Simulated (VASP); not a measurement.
# Ag (Fm-3m) in VASP: single point with PBEsol

Aim: the single point of Ag with PBEsol.

Everything below comes from runs of VASP 6.6.1. Logs are shortened: lines on timing, memory, paths and dates and some standing lists are left out, and cuts for length are marked.

## Step 1: The cell of the first run

Symmetry: Fm-3m, No. 225, cubic system. The conventional cell has a = 4.054 Å, b = 4.054 Å, c = 4.054 Å, α = 90.00°, β = 90.00°, γ = 90.00°. Ag (site symmetry m-3m) has 12 Ag at 2.87 Å within 3.8 Å.

## Step 2: Single point, PBEsol

File INCAR:

```
PREC = Accurate
ENCUT = 500
EDIFF = 1E-6
ISMEAR = 0
SIGMA = 0.1
LREAL = F
LASPH = T
NELM = 120
ALGO = Normal
ISIF = 2
LWAVE = F
LCHARG = F
GGA = PS
NBANDS = 12
GGA_COMPAT = F
```

File KPOINTS:

```
regular mesh
0
Gamma
  18 18 18
```

File POSCAR:

```
Ag
1.0
    0.0000000000      2.0271760675      2.0271760675
    2.0271760675      0.0000000000      2.0271760675
    2.0271760675      2.0271760675      0.0000000000
Ag
1
Direct
    0.0000000000      0.0000000000      0.0000000000
```

Potentials or basis: VASP PAW PBE potentials, release 64 (Ag).

Command:

```console
$ cat potpaw_PBE.64/Ag/POTCAR > POTCAR
$ mpirun -np 1 vasp_std > vasp.out
```

OUTCAR:

```text
PREC = Accurate
   ENCUT = 500
   EDIFF = 1E-6
   ISMEAR = 0
   LREAL = F
   LASPH = T
   NELM = 120
   ISIF = 2
   GGA = PS

 ion  position               nearest neighbor table
   1  0.000  0.000  0.000-

  LATTYP: Found a face centered cubic cell.
 ALAT       =     4.0543521350

  Lattice vectors:

 A1 = (   0.0000000000,   2.0271760675,   2.0271760675)
 A2 = (   2.0271760675,   0.0000000000,   2.0271760675)
 A3 = (   2.0271760675,   2.0271760675,   0.0000000000)

Analysis of symmetry for initial positions (statically):
=====================================================================
 Subroutine PRICEL returns:
 Original cell was already a primitive cell.

 Routine SETGRP: Setting up the symmetry group for a
 face centered cubic supercell.

 Subroutine GETGRP returns: Found 48 space group operations
 (whereof 48 operations were pure point group operations)
 out of a pool of 48 trial point group operations.

The static configuration has the point symmetry O_h .

Analysis of symmetry for dynamics (positions and initial velocities):
=====================================================================
 Subroutine PRICEL returns:
 Original cell was already a primitive cell.

 Routine SETGRP: Setting up the symmetry group for a
 face centered cubic supercell.

 Subroutine GETGRP returns: Found 48 space group operations
 (whereof 48 operations were pure point group operations)
 out of a pool of 48 trial point group operations.

The dynamic configuration has the point symmetry O_h .

 Subroutine INISYM returns: Found 48 space group operations
 (whereof 48 operations are pure point group operations),
 and found     1 'primitive' translations

----------------------------------------------------------------------------------------

                                     Primitive cell

  volume of cell :      16.6611

  direct lattice vectors                    reciprocal lattice vectors
     0.000000000  2.027176068  2.027176068    -0.246648531  0.246648531  0.246648531
     2.027176068  0.000000000  2.027176068     0.246648531 -0.246648531  0.246648531
     2.027176068  2.027176068  0.000000000     0.246648531  0.246648531 -0.246648531

  length of vectors
     2.866859888  2.866859888  2.866859888     0.427207788  0.427207788  0.427207788

  position of ions in fractional coordinates (direct lattice)
     0.000000000  0.000000000  0.000000000

  ion indices of the primitive-cell ions
   primitive index   ion index
                 1           1

----------------------------------------------------------------------------------------

 KPOINTS: regular mesh

Automatic generation of k-mesh.
 Grid dimensions read from file:
 generate k-points for:   18   18   18

 Generating k-lattice:

  Cartesian coordinates                     Fractional coordinates (reciprocal lattice)
    -0.013702696  0.013702696  0.013702696     0.055555556  0.000000000  0.000000000
     0.013702696 -0.013702696  0.013702696     0.000000000  0.055555556  0.000000000
     0.013702696  0.013702696 -0.013702696     0.000000000  0.000000000  0.055555556

  Length of vectors
     0.023733766  0.023733766  0.023733766

  Shift w.r.t. Gamma in fractional coordinates (k-lattice)
     0.000000000  0.000000000  0.000000000

 Subroutine IBZKPT returns following result:
 ===========================================

 Found    195 irreducible k-points:

 Following reciprocal coordinates:
            Coordinates               Weight
  0.000000  0.000000  0.000000      1.000000
  0.055556  0.000000  0.000000      8.000000
  0.111111  0.000000  0.000000      8.000000
  0.166667  0.000000  0.000000      8.000000
  0.222222  0.000000  0.000000      8.000000
  0.277778  0.000000  0.000000      8.000000
[... 16 lines left out ...]
 -0.277778  0.055556  0.000000     24.000000
 -0.222222  0.055556  0.000000     24.000000
 [... further k-points ...]
   k-points           NKPTS =    195   k-points in BZ     NKDIM =    195   number of bands    NBANDS=     12
   number of dos      NEDOS =    301   number of ions     NIONS =      1
   total plane-waves  NPLWV =  13824
   dimension x,y,z NGX =    24 NGY =   24 NGZ =   24
   dimension x,y,z NGXF=    48 NGYF=   48 NGZF=   48
   ions per type =               1
   NGX,Y,Z   is equivalent  to a cutoff of  13.92, 13.92, 13.92 a.u.
   NGXF,Y,Z  is equivalent  to a cutoff of  27.83, 27.83, 27.83 a.u.
 SYSTEM =  unknown system
   PREC   = accura    normal or accurate (medium, high low for compatibility)
   ISTART =      0    job   : 0-new  1-cont  2-samecut
   ICHARG =      2    charge: 1-file 2-atom 10-const
   ISPIN  =      1    spin polarized calculation?
   LNONCOLLINEAR =      F non collinear calculations
   LSORBIT =      F    spin-orbit coupling
   LASPH  =      T    aspherical Exc in radial PAW
   ENCUT  =  500.0 eV  36.75 Ry    6.06 a.u.   5.23  5.23  5.23*2*pi/ulx,y,z
   NELM   =    120;   NELMIN=  2; NELMDL= -5     # of ELM steps
   EDIFF  = 0.1E-05   stopping-criterion for ELM
   LREAL  =      F    real-space projection
   EDIFFG = 0.1E-04   stopping-criterion for IOM
   NSW    =      0    number of steps for IOM
   IBRION =     -1    ionic relax: 0-MD 1-quasi-New 2-CG
   NFREE  =      0    steps in history (QN), initial steepest desc. (CG)
   ISIF   =      2    stress and relaxation
   ISYM   =      2    0-nonsym 1-usesym 2-fastsym
   POTIM  = 0.5000    time-step for ionic-motion
   TEBEG  =    0.0;   TEEND  =   0.0 temperature during run
   PSTRESS=    0.0 pullay stress
   NELECT =      11.0000    total number of electrons
   NUPDOWN=      -1.0000    fix difference up-down
   EMIN   =  10.00;   EMAX   =-10.00  energy-range for DOS
   EFERMI =   0.00;   METHOD = LEGACY
   ISMEAR =     0;   SIGMA  =   0.10  broadening in eV -4-tet -1-fermi 0-gaus
   EFERMI_NEDOS =   21; number of points for ismear=-14 and -15
   IALGO  =     38    algorithm
   IMIX   =      4    mixing-type and parameters
     AMIX     =   0.40;   BMIX     =  1.00
     AMIX_MAG =   1.60;   BMIX_MAG =  1.00
  volume/ion in A,a.u.               =      16.66       112.43
  Fermi-wavevector in a.u.,A,eV,Ry     =   1.425512  2.693827 27.648193  2.032085
  Thomas-Fermi vector in A             =   2.545888
   LORBIT       =      0    0 simple, 1 ext, 2 COOP (PROOUT), +10 PAW based schemes
   GGA     = PS    functional components
   LHFCALC =     F    Hartree Fock is set to
   AEXX    =    0.0000 exact exchange contribution
   IVDW    =     0    specifies the selected vdW correction
   LEPSILON=     F    determine dielectric tensor
   LRPA    =     F    only Hartree local field effects (RPA)
 non-spin polarized calculation
 Gauss-broadening in eV      SIGMA  =   0.10
  energy-cutoff  :      500.00
  volume of cell :       16.66
 maximum number of plane-waves:       444
 NGX is ok and might be reduce to    24

 number of electron      11.0000001 magnetization

 Free energy of the ion-electron system (eV)
  ---------------------------------------------------
  ext. energy  EPLUGINS =         0.00000000
  ---------------------------------------------------
  free energy    TOTEN  =        -3.31208483 eV

  energy without entropy =       -3.31111518  energy(sigma->0) =       -3.31160000

 E-fermi :   8.5076     XC(G=0): -12.5503

 val. band max:        8.4639518810   @ k =   0.5000   0.1667   0.0556
 cond. band min:       8.6545628507   @ k =   0.5000   0.3333   0.1111
 fundamental gap:      0.1906109697
 Fermi energy:         8.5076046475

 k-point     1 :       0.0000    0.0000    0.0000
  band No.  band energies     occupation
      1       0.5535      2.00000
      2       3.7021      2.00000
      3       3.7021      2.00000
      4       3.7021      2.00000
      5       4.7927      2.00000
      6       4.7927      2.00000
      7      24.5900      0.00000
      8      28.2996      0.00000
      9      28.2996      0.00000
     10      28.2996      0.00000
     11      33.1777      0.00000
     12      34.4583      0.00000

 k-point     2 :       0.0556    0.0000    0.0000
  band No.  band energies     occupation
      1       0.6521      2.00000
      2       3.6779      2.00000
      3       3.7304      2.00000
      4       3.7304      2.00000
      5       4.7815      2.00000
      6       4.7815      2.00000
      7      24.6211      0.00000
      8      27.4594      0.00000
      9      28.3482      0.00000
     10      28.3482      0.00000
     11      33.3436      0.00000
     12      34.3269      0.00000

 k-point     3 :       0.1111    0.0000    0.0000
  band No.  band energies     occupation
      1       0.9375      2.00000
      2       3.6207      2.00000
      3       3.8038      2.00000
      4       3.8038      2.00000
      5       4.7592      2.00000
      6       4.7592      2.00000
      7      24.4331      0.00000
      8      26.0155      0.00000
      9      28.4704      0.00000
     10      28.4704      0.00000
     11      32.4935      0.00000
     12      33.8842      0.00000
[... 286 lines left out ...]
 k-point    23 :      -0.2778    0.0556    0.0000
  band No.  band energies     occupation
      1       2.1906      2.00000
      2       3.8382      2.00000
      3       3.9053      2.00000
      4       4.2910      2.00000
      5       4.9390      2.00000
      6       5.4399      2.00000
      7      18.1051      0.00000
      8      24.5638      0.00000
      9      26.8405      0.00000
     10      29.3413      0.00000
     11      31.0249      0.00000
     12      31.2755      0.00000

 k-point    24 :      -0.2222    0.0556    0.0000
  band No.  band energies     occupation
      1       2.0154      2.00000
      2       3.6854      2.00000
      3       3.9587      2.00000
      4       3.9681      2.00000
      5       4.7390      2.00000
      6       5.1179      2.00000
      7      20.2632      0.00000
      8      24.8856      0.00000
      9      27.3857      0.00000
     10      30.0314      0.00000
     11      30.5013      0.00000
     12      31.5489      0.00000

 [... further k-points ...]

------------------------ aborting loop because EDIFF is reached ----------------------------------------

  FORCE on cell =-STRESS in cart. coord.  units (eV):
  Direction    XX          YY          ZZ          XY          YZ          ZX
  --------------------------------------------------------------------------------------
  -------------------------------------------------------------------------------------
  Total       -0.0182770     -0.0182770     -0.0182770      0.0000000      0.0000000     -0.0000000
  in kB       -1.7575635     -1.7575635     -1.7575635      0.0000000      0.0000000     -0.0000000
  external PRESSURE =      -1.7575635 kB  Pullay stress =       0.0000000 kB

 VOLUME and BASIS-vectors are now :
 -----------------------------------------------------------------------------
  energy-cutoff  :      500.00
  volume of cell :       16.66
      direct lattice vectors                 reciprocal lattice vectors
     0.000000000  2.027176068  2.027176068    -0.246648531  0.246648531  0.246648531
     2.027176068  0.000000000  2.027176068     0.246648531 -0.246648531  0.246648531
     2.027176068  2.027176068  0.000000000     0.246648531  0.246648531 -0.246648531

 POSITION                                       TOTAL-FORCE (eV/Angst)
 -----------------------------------------------------------------------------------
      0.00000      0.00000      0.00000        -0.000000      0.000000      0.000000
 -----------------------------------------------------------------------------------
    total drift:                               -0.000000      0.000000     -0.000000

  FREE ENERGIE OF THE ION-ELECTRON SYSTEM (eV)
  ---------------------------------------------------
  free  energy   TOTEN  =        -3.3120848287 eV

  energy  without entropy=       -3.3111151760  energy(sigma->0) =       -3.31160000
```

Run time: 14 s. Hardware: 1 thread of Intel Xeon 8481C, shared host; peak memory 0.17 GiB.

Results:

- Free energy: -3.3121 eV
- Pressure: -0.2 GPa
- Band gap on the k mesh: zero (an odd number of electrons rules out a gap without spin polarisation)

Caveat: the PAW data sets were made with another functional, which shifts forces and pressure a little.

The gap in the log of VASP goes by the Fermi energy; the results here count the filled bands.